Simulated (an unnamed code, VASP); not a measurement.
AlN: VASP beside the unnamed code

File INCAR:

```
PREC     = Accurate       # precision mode
ENCUT    = 600            # plane-wave cutoff, eV
EDIFF    = 1E-7           # SCF threshold, eV
ISMEAR   = 0              # smearing method
SIGMA    = 0.1            # smearing width, eV
LREAL    = F              # projectors in reciprocal space
LASPH    = T              # aspherical terms in the spheres
NELM     = 60             # most SCF steps
ALGO     = Normal         # electronic algorithm
ISIF     = 3              # what is computed and relaxed
LWAVE    = F              # write WAVECAR
LCHARG   = F              # write CHGCAR
GGA      = PE             # functional
IBRION   = 2              # ionic algorithm
NSW      = 90             # ionic steps
EDIFFG   = -0.04          # ionic threshold
```

File KPOINTS:

```
Automatic mesh
0
Gamma
  6 6 6
```

Contents of POSCAR:

```
AlN
1.0
   -2.5534199700      2.5534199700      2.5448905800
    2.5534199700     -2.5534199700      2.5448905800
    2.5534199700      2.5534199700     -2.5448905800
Al N
4 4
Direct
    0.3766555500      0.3298773600      0.2497284300
    0.0801489200      0.1269271200      0.7502715700
    0.6701226400      0.9198510800      0.0467782000
    0.8730728800      0.6233444500      0.9532218000
    0.0798773600      0.3301489200      0.4532218000
    0.8769271200      0.6266555500      0.5467782000
    0.3733444500      0.9201226400      0.2502715700
    0.6698510800      0.1230728800      0.7497284300
```

Input for the unnamed code:

```yaml
crystal:
  lattice:
    - [-2.55341997, 2.55341997, 2.54489058]
    - [2.55341997, -2.55341997, 2.54489058]
    - [2.55341997, 2.55341997, -2.54489058]
  atoms:
    - { symbol: Al, position: [0.37665555, 0.32987736, 0.24972843] }
    - { symbol: Al, position: [0.08014892, 0.12692712, 0.75027157] }
    - { symbol: Al, position: [0.67012264, 0.91985108, 0.0467782] }
    - { symbol: Al, position: [0.87307288, 0.62334445, 0.9532218] }
    - { symbol: "N", position: [0.07987736, 0.33014892, 0.4532218] }
    - { symbol: "N", position: [0.87692712, 0.62665555, 0.5467782] }
    - { symbol: "N", position: [0.37334445, 0.92012264, 0.25027157] }
    - { symbol: "N", position: [0.66985108, 0.12307288, 0.74972843] }
basis:
  ecutwfc: 420
kpoints:
  mp_grid: { grid: [6, 6, 6] }
hamiltonian:
  xc: pbe
scf:
  occupations: { method: gaussian, width: 0.1 }
  lower_state_search: "off"
output:
  forces: true
  stress: true
  eigenvalues: true
relax:
  adjacent_minimum: "off"
  f_tol: 0.04
  max_steps: 70
  cell: { stress_tol: 0.4 }
```

Alike in both runs: task relaxation of cell and atoms; functional PBE; k mesh 6 × 6 × 6; occupations gaussian, width 0.1 eV; no spin polarisation.

|  | VASP | unnamed code |
| --- | --- | --- |
| version | VASP 6.6.1 | unnamed code |
| potentials or method | VASP PAW PBE potentials, release 64 (Al, N) | scalar-relativistic, plane waves, PAW |
| plane-wave cutoff (eV) | 600 | 420 |
| valence electrons in the cell | 32 | 32 |

The unnamed code gave:

| Item | Value |
| --- | --- |
| relaxed volume (Å³/atom) | 10.33 |
| relaxed length of the cell vector where the two differ most in proportion (Å) | 4.776 |

Task: Which values does VASP return?

Result: Relaxed volume (Å³/atom): 13.14; relaxed length of the cell vector where the two differ most in proportion (Å): 5.150.

Noted on VASP's run: the volume moved by over 15 %.

Cost of the runs:

- unnamed code: 83 s of wall time on 1 thread of an Intel Xeon at 2.7 GHz, started by `dft run input.yaml --threads 1 --pin off --max-ram 2560MiB --backend cpu --events-out ev --progress --plain --runs-dir out`.

Each run was timed once on a shared host, so it is rough. The unnamed code's time covers its whole relaxation, of 16 steps. The unnamed code was a development build.
